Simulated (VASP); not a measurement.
# TaSi10N16 (a cell with a defect) in VASP: a series of runs, part 3 of 3

VASP 6.6.1. The steps go on from the part before.

## Step 4: Single point, PBE

INCAR

```
SYSTEM = TaSi10N16
PREC = Accurate
ENCUT = 520
EDIFF = 1E-6
ISMEAR = -1
SIGMA = 0.01
LREAL = .False.
LASPH = .True.
NELM = 120
ALGO = Normal
ISIF = 2
LWAVE = .False.
LCHARG = .False.
GGA = PE
NELECT = 134.0
NBANDS = 84
GGA_COMPAT = .False.
```

KPOINTS

```
regular mesh
0
Gamma
  1 1 1
  0 0 0
```

POSCAR

```
TaSi10N16
1.0
    7.6633883300      0.0000000000      0.0000000000
   -3.8316941700      6.6366889800      0.0000000000
    0.0000000000      0.0000000000      5.8522780000
Si Ta N
10 1 16
Direct
    0.2286334081      0.8152943458      0.3866480711
    0.8342167350      0.6046985194      0.1244472665
    0.1727490006      0.4025242117      0.3788177869
    0.5944891080      0.7740920232      0.3754857510
    0.7792940787      0.1830441360      0.1244522219
    0.2286370190      0.8153005235      0.8622505629
    0.8169854540      0.5890172060      0.6244477791
    0.1727518300      0.4025343071      0.8701199772
    0.5944932541      0.7740935300      0.8734180092
    0.7607718086      0.1884695823      0.6244527345
    0.3967529930      0.2251910560      0.1244612782
    0.3355722503      0.6597568476      0.3690058811
    0.6941159549      0.3488063109      0.1244453869
    0.9650023624      0.6815000693      0.3760439952
    0.2896084679      0.9330825987      0.1244503422
    0.6723478819      0.7074084704      0.1244535888
    0.3064996174      0.2858676978      0.3828493793
    0.0340967945      0.3426961858      0.1244660626
    0.7086084611      0.0377555737      0.3721993384
    0.3355761383      0.6597661896      0.8799118907
    0.6740636293      0.3442251109      0.6244409442
    0.9650032906      0.6814993159      0.8728513922
    0.3062697359      0.9388199475      0.6244479500
    0.6772669590      0.7183664949      0.6244500005
    0.3064990161      0.2858704100      0.8660767653
    0.0268051959      0.3393975530      0.6244681131
    0.7086029751      0.0377545190      0.8767064722
```

Potentials or basis: VASP PAW PBE potentials, release 64 (Si, Ta_pv, N).

The run is started by

```bash
> cat potpaw_PBE.64/Si/POTCAR potpaw_PBE.64/Ta_pv/POTCAR potpaw_PBE.64/N/POTCAR > POTCAR
> mpirun -np 1 vasp_gam > vasp.out
```

OUTCAR:

```text
SYSTEM = TaSi10N16
   PREC = Accurate
   ENCUT = 520
   EDIFF = 1E-6
   ISMEAR = -1
   LREAL = .False.
   LASPH = .True.
   NELM = 120
   ISIF = 2
   GGA = PE
   NELECT = 134.0

 ion  position               nearest neighbor table
   1  0.229  0.815  0.387-  23 1.62  15 1.72  14 1.75  12 1.75   6 2.78   3 2.97   4 2.97   2 3.04
                             6 3.07   7 3.07  11 3.14
   2  0.834  0.605  0.124-  13 1.70  22 1.71  14 1.71  16 1.77   7 2.93   7 2.93   1 3.04   6 3.04
                             5 3.04   9 3.10   4 3.10  11 3.15
   3  0.173  0.403  0.379-  17 1.66  12 1.73  26 1.74  18 1.75   8 2.88   1 2.97   8 2.98   5 3.01
                            11 3.06   4 3.06  10 3.09
   4  0.594  0.774  0.375-  12 1.72  24 1.73  16 1.76  19 1.76   9 2.91   9 2.94   1 2.97   3 3.06
                             7 3.08   5 3.09   2 3.10  10 3.13
   5  0.779  0.183  0.124-  13 1.69  18 1.71  27 1.74  19 1.74  10 2.93  10 2.93   8 3.01   3 3.01
                             2 3.04   9 3.09   4 3.09  11 3.11
   6  0.229  0.815  0.862-  23 1.62  15 1.72  22 1.75  20 1.75   1 2.78   8 2.97   9 2.97   2 3.04
                             1 3.07   7 3.07  11 3.14
   7  0.817  0.589  0.624-  21 1.63  14 1.76  22 1.76  24 1.79  10 2.88   2 2.93   2 2.93   1 3.07
                             6 3.07   4 3.08   9 3.08
   8  0.173  0.403  0.870-  25 1.66  20 1.73  26 1.74  18 1.75   3 2.88   6 2.97   3 2.98   5 3.01
                            11 3.06   9 3.06  10 3.09
   9  0.594  0.774  0.873-  20 1.72  24 1.73  16 1.76  27 1.76   4 2.91   4 2.94   6 2.97   8 3.06
                             7 3.08   5 3.09   2 3.10  10 3.13
  10  0.761  0.188  0.624-  21 1.63  26 1.77  19 1.79  27 1.79   7 2.88   5 2.93   5 2.93   3 3.09
                             8 3.09   9 3.13   4 3.13
  11  0.397  0.225  0.124-  25 1.82  17 1.82  15 1.96  13 1.98   8 3.06   3 3.06   5 3.11   1 3.14
                             6 3.14   2 3.15
  12  0.336  0.660  0.369-   4 1.72   3 1.73   1 1.75
  13  0.694  0.349  0.124-   5 1.69   2 1.70  11 1.98
  14  0.965  0.682  0.376-   2 1.71   1 1.75   7 1.76
  15  0.290  0.933  0.124-   6 1.72   1 1.72  11 1.96
  16  0.672  0.707  0.124-   4 1.76   9 1.76   2 1.77
  17  0.306  0.286  0.383-   3 1.66  11 1.82
  18  0.034  0.343  0.124-   5 1.71   8 1.75   3 1.75
  19  0.709  0.038  0.372-   5 1.74   4 1.76  10 1.79
  20  0.336  0.660  0.880-   9 1.72   8 1.73   6 1.75
  21  0.674  0.344  0.624-  10 1.63   7 1.63
  22  0.965  0.681  0.873-   2 1.71   6 1.75   7 1.76
  23  0.306  0.939  0.624-   6 1.62   1 1.62
  24  0.677  0.718  0.624-   4 1.73   9 1.73   7 1.79
  25  0.306  0.286  0.866-   8 1.66  11 1.82
  26  0.027  0.339  0.624-   3 1.74   8 1.74  10 1.77
  27  0.709  0.038  0.877-   5 1.74   9 1.76  10 1.79

  LATTYP: Found a hexagonal cell.
 ALAT       =     7.6633883300
 C/A-ratio  =     0.7636671597

  Lattice vectors:

 A1 = (   7.6633883300,   0.0000000000,   0.0000000000)
 A2 = (  -3.8316941700,   6.6366889800,   0.0000000000)
 A3 = (   0.0000000000,   0.0000000000,   5.8522780000)

Analysis of symmetry for initial positions (statically):
=====================================================================
 Subroutine PRICEL returns:
 Original cell was already a primitive cell.

 Routine SETGRP: Setting up the symmetry group for a
 hexagonal supercell.

 Subroutine GETGRP returns: Found  1 space group operations
 (whereof  1 operations were pure point group operations)
 out of a pool of 24 trial point group operations.

The static configuration has the point symmetry C_1 .

Analysis of symmetry for dynamics (positions and initial velocities):
=====================================================================
 Subroutine PRICEL returns:
[... 119 lines left out ...]
   total plane-waves  NPLWV = 172800
   dimension x,y,z NGX =    60 NGY =   60 NGZ =   48
   dimension x,y,z NGXF=   120 NGYF=  120 NGZF=   96
   ions per type =              10   1  16
   NGX,Y,Z   is equivalent  to a cutoff of  13.02, 13.02, 13.64 a.u.
   NGXF,Y,Z  is equivalent  to a cutoff of  26.03, 26.03, 27.27 a.u.
 SYSTEM =  TaSi10N16
   PREC   = accura    normal or accurate (medium, high low for compatibility)
   ISTART =      0    job   : 0-new  1-cont  2-samecut
   ICHARG =      2    charge: 1-file 2-atom 10-const
   ISPIN  =      1    spin polarized calculation?
   LNONCOLLINEAR =      F non collinear calculations
   LSORBIT =      F    spin-orbit coupling
   LASPH  =      T    aspherical Exc in radial PAW
   ENCUT  =  520.0 eV  38.22 Ry    6.18 a.u.  14.25 14.25 10.88*2*pi/ulx,y,z
   NELM   =    120;   NELMIN=  2; NELMDL= -5     # of ELM steps
   EDIFF  = 0.1E-05   stopping-criterion for ELM
   LREAL  =      F    real-space projection
   EDIFFG = 0.1E-04   stopping-criterion for IOM
   NSW    =      0    number of steps for IOM
   IBRION =     -1    ionic relax: 0-MD 1-quasi-New 2-CG
   NFREE  =      0    steps in history (QN), initial steepest desc. (CG)
   ISIF   =      2    stress and relaxation
   ISYM   =      2    0-nonsym 1-usesym 2-fastsym
   POTIM  = 0.5000    time-step for ionic-motion
   TEBEG  =    0.0;   TEEND  =   0.0 temperature during run
   PSTRESS=    0.0 pullay stress
   NELECT =     134.0000    total number of electrons
   NUPDOWN=      -1.0000    fix difference up-down
   EMIN   =  10.00;   EMAX   =-10.00  energy-range for DOS
   EFERMI =   0.00;   METHOD = LEGACY
   ISMEAR =    -1;   SIGMA  =   0.01  broadening in eV -4-tet -1-fermi 0-gaus
   EFERMI_NEDOS =   21; number of points for ismear=-14 and -15
   IALGO  =     38    algorithm
   IMIX   =      4    mixing-type and parameters
     AMIX     =   0.40;   BMIX     =  1.00
     AMIX_MAG =   1.60;   BMIX_MAG =  1.00
  volume/ion in A,a.u.               =      11.02        74.39
  Fermi-wavevector in a.u.,A,eV,Ry     =   1.254712  2.371062 21.419678  1.574302
  Thomas-Fermi vector in A             =   2.388504
   LORBIT       =      0    0 simple, 1 ext, 2 COOP (PROOUT), +10 PAW based schemes
   GGA     = PE    functional components
   LHFCALC =     F    Hartree Fock is set to
   AEXX    =    0.0000 exact exchange contribution
   IVDW    =     0    specifies the selected vdW correction
   LEPSILON=     F    determine dielectric tensor
   LRPA    =     F    only Hartree local field effects (RPA)
 non-spin polarized calculation
  energy-cutoff  :      520.00
  volume of cell :      297.64
 maximum number of plane-waves:      3980
 NGX is ok and might be reduce to    60
   NGX = 29   NGY = 29   NGZ = 21

 number of electron     133.9999993 magnetization

 Free energy of the ion-electron system (eV)
  ---------------------------------------------------
  ext. energy  EPLUGINS =         0.00000000
  ---------------------------------------------------
  free energy    TOTEN  =      -197.85900469 eV

  energy without entropy =     -197.85900469  energy(sigma->0) =     -197.85900469

 E-fermi :   6.6237     XC(G=0): -10.7418

 val. band max:        6.3499906675   @ k =   0.0000   0.0000   0.0000
 cond. band min:       9.5034899020   @ k =   0.0000   0.0000   0.0000
 fundamental gap:      3.1534992345
 Fermi energy:         6.6236717160

 k-point     1 :       0.0000    0.0000    0.0000
  band No.  band energies     occupation
      1     -27.6766      2.00000
      2     -27.5804      2.00000
      3     -27.5330      2.00000
      4     -12.4010      2.00000
      5     -11.1142      2.00000
      6     -10.8314      2.00000
[... 71 lines left out ...]
     78      11.7131      0.00000
     79      11.7250      0.00000
 [bands above 79 left out]

------------------------ aborting loop because EDIFF is reached ----------------------------------------

  FORCE on cell =-STRESS in cart. coord.  units (eV):
  Direction    XX          YY          ZZ          XY          YZ          ZX
  --------------------------------------------------------------------------------------
  -------------------------------------------------------------------------------------
  Total       50.6995330     40.2023921     60.4811981     -2.1115895     -0.0004728     -0.0001480
  in kB      272.9086460    216.4039734    325.5620103    -11.3663970     -0.0025450     -0.0007966
  external PRESSURE =     271.6248766 kB  Pullay stress =       0.0000000 kB

 VOLUME and BASIS-vectors are now :
 -----------------------------------------------------------------------------
  energy-cutoff  :      520.00
  volume of cell :      297.64
      direct lattice vectors                 reciprocal lattice vectors
     7.663388330  0.000000000  0.000000000     0.130490582  0.075338772  0.000000000
    -3.831694170  6.636688980  0.000000000     0.000000000  0.150677545  0.000000000
     0.000000000  0.000000000  5.852278000     0.000000000  0.000000000  0.170873632

 POSITION                                       TOTAL-FORCE (eV/Angst)
 -----------------------------------------------------------------------------------
     -1.37185      5.41086      2.26277        -0.004439      0.006045     -0.025326
      4.07591      4.01320      0.72830        -0.019879     -0.011516      0.000219
     -0.21851      2.67143      2.21695        -0.030248      0.013425      0.004140
      1.58972      5.13741      2.19745         0.013994      0.005000     -0.003028
      5.27066      1.21481      0.72833        -0.020133     -0.004775      0.000225
     -1.37185      5.41090      5.04613        -0.004737      0.005912      0.025438
[... 19 lines left out ...]
     -1.09505      2.25248      3.65456         0.012402      0.000721     -0.000219
      5.28564      0.25057      5.13073        -0.001124      0.005729      0.005089
 -----------------------------------------------------------------------------------
    total drift:                                0.000346      0.000068     -0.000195

  FREE ENERGIE OF THE ION-ELECTRON SYSTEM (eV)
  ---------------------------------------------------
  free  energy   TOTEN  =      -197.8590046934 eV

  energy  without entropy=     -197.8590046934  energy(sigma->0) =     -197.85900469
```

It took 23 s on 1 thread of AMD EPYC 9R45 (Zen 5), shared host; peak memory 0.37 GiB.

Results:

```yaml
Free_energy: -197.8590 eV
Largest_force: 0.181 eV/Å
```

Forces on the atoms (eV/Å):
```
Si  -0.004  0.006 -0.025
Si  -0.020 -0.012  0.000
Si  -0.030  0.013  0.004
Si   0.014  0.005 -0.003
Si  -0.020 -0.005  0.000
Si  -0.005  0.006  0.025
Si  -0.015  0.032  0.000
Si  -0.030  0.013 -0.005
Si   0.014  0.005  0.003
Si   0.002 -0.027  0.000
Ta   0.147 -0.049  0.000
N   -0.013 -0.010  0.001
N    0.083  0.035  0.000
N    0.011  0.001 -0.002
N    0.012 -0.106  0.000
N    0.002 -0.003  0.000
N   -0.087  0.047  0.151
N    0.010  0.008  0.000
N   -0.001  0.005 -0.005
N   -0.013 -0.011 -0.001
N   -0.003  0.004  0.000
N    0.011  0.001  0.002
N    0.007 -0.005  0.000
N    0.006 -0.007  0.000
N   -0.087  0.048 -0.151
N    0.012  0.001  0.000
N   -0.001  0.006  0.005
```

Caveat: the k points lie up to 1.07 Å⁻¹ apart; the cell carries a net charge on a neutralising background, which shifts energy and pressure; the cell is charged against a uniform background, so pressure and absolute levels hang on convention; spin-orbit coupling is left out, which moves the levels of the heavy elements.

## Step 5: Single point, PBE

INCAR

```
SYSTEM = TaSi10N16
ALGO = Normal ; EDIFF = 1E-6
ENCUT = 520 ; GGA = PE
GGA_COMPAT = .False. ; ISIF = 2
ISMEAR = -1 ; LASPH = .True.
LCHARG = .False. ; LREAL = .False.
LWAVE = .False. ; NBANDS = 84
NELECT = 134.0 ; NELM = 120
PREC = Accurate ; SIGMA = 0.01
```

KPOINTS

```
k-points
0
Gamma
  1 1 1
  0 0 0
```

POSCAR

```
TaSi10N16
1.0
    7.6633883300      0.0000000000      0.0000000000
   -3.8316941700      6.6366889800      0.0000000000
    0.0000000000      0.0000000000      5.8522780000
Si Ta N
10 1 16
Direct
    0.2262981764      0.8441834500      0.3759037079
    0.8132355184      0.5914654147      0.1270708603
    0.1842756163      0.4148996598      0.3752919803
    0.5292699663      0.6589052181      0.3753493939
    0.7781996415      0.1761860475      0.1377952312
    0.2066873150      0.8020773636      0.8755646946
    0.8126739097      0.5909027848      0.6242980938
    0.1752349491      0.4097888282      0.8753065046
    0.5911955405      0.7740912698      0.8755339374
    0.7778280921      0.1763013158      0.6133490241
    0.4679801278      0.1953599158     -0.1233487199
    0.3148632370      0.6806963553      0.3757748692
    0.6779545824      0.3329245964      0.1184576331
    0.9547775419      0.6768058611      0.3758503954
    0.2781187540      0.9492038905      0.1109181758
    0.6760002670      0.7150838339      0.1195033797
    0.3929087628      0.4038882955      0.3743622569
    0.0367588207      0.3269820247      0.1248267769
    0.7141848189      0.0446968362      0.3755980150
    0.3304640022      0.6658112220      0.8758640652
    0.6769913096      0.3323919513      0.6330550258
    0.9501852159      0.6563319470      0.8755397471
    0.2785583725      0.9494502483      0.6405638967
    0.6753847765      0.7145233134      0.6315615902
    0.3381131099      0.3287253639      0.8746500081
    0.0365438902      0.3274230579      0.6258732070
    0.6914433701      0.0382342763      0.8755993820
```

The run is started by

```bash
> cat potpaw_PBE.64/Si/POTCAR potpaw_PBE.64/Ta_pv/POTCAR potpaw_PBE.64/N/POTCAR > POTCAR
> mpirun -np 1 vasp_gam > vasp.out
```

Run time: 23 s. Hardware: 1 thread of AMD EPYC 9R45 (Zen 5), shared host; peak memory 0.36 GiB.

The run converged. Its results:

```
Free energy   : -196.9217 eV
Largest force : 0.270 eV/Å
```

Forces in eV/Å, atoms in the order of the input:
```
Si  -0.006  0.009 -0.002
Si   0.001  0.008  0.005
Si  -0.039 -0.005  0.002
Si   0.014  0.036  0.002
Si  -0.010 -0.003 -0.020
Si  -0.007  0.017  0.001
Si   0.003  0.012 -0.006
Si   0.003  0.003  0.002
Si   0.004  0.007  0.001
Si  -0.006 -0.004  0.020
Ta   0.156 -0.158 -0.015
N   -0.010  0.005  0.000
N    0.049  0.036  0.039
N    0.002 -0.001 -0.001
N   -0.007 -0.048  0.029
N   -0.010 -0.009  0.002
N    0.038 -0.041  0.007
N   -0.002  0.004  0.002
N    0.001 -0.001  0.000
N   -0.011 -0.003 -0.001
N    0.053  0.037 -0.044
N    0.009  0.002  0.000
N   -0.009 -0.047 -0.029
N   -0.009 -0.007 -0.001
N   -0.232  0.137  0.005
N    0.001  0.001  0.002
N    0.021  0.013  0.000
```

Levels at points of the mesh, in eV from the Fermi level:
| k point | band 65 | band 66 | band 67 | band 68 | band 69 | band 70 |
| --- | --- | --- | --- | --- | --- | --- |
| (0.00, 0.00, 0.00) | -1.61 | -1.14 | -0.37 | 1.33 | 2.39 | 2.72 |

Caveat: the k points lie up to 1.07 Å⁻¹ apart; the cell carries a net charge on a neutralising background, which shifts energy and pressure; the cell is charged against a uniform background, so pressure and absolute levels hang on convention; spin-orbit coupling is left out, which moves the levels of the heavy elements.
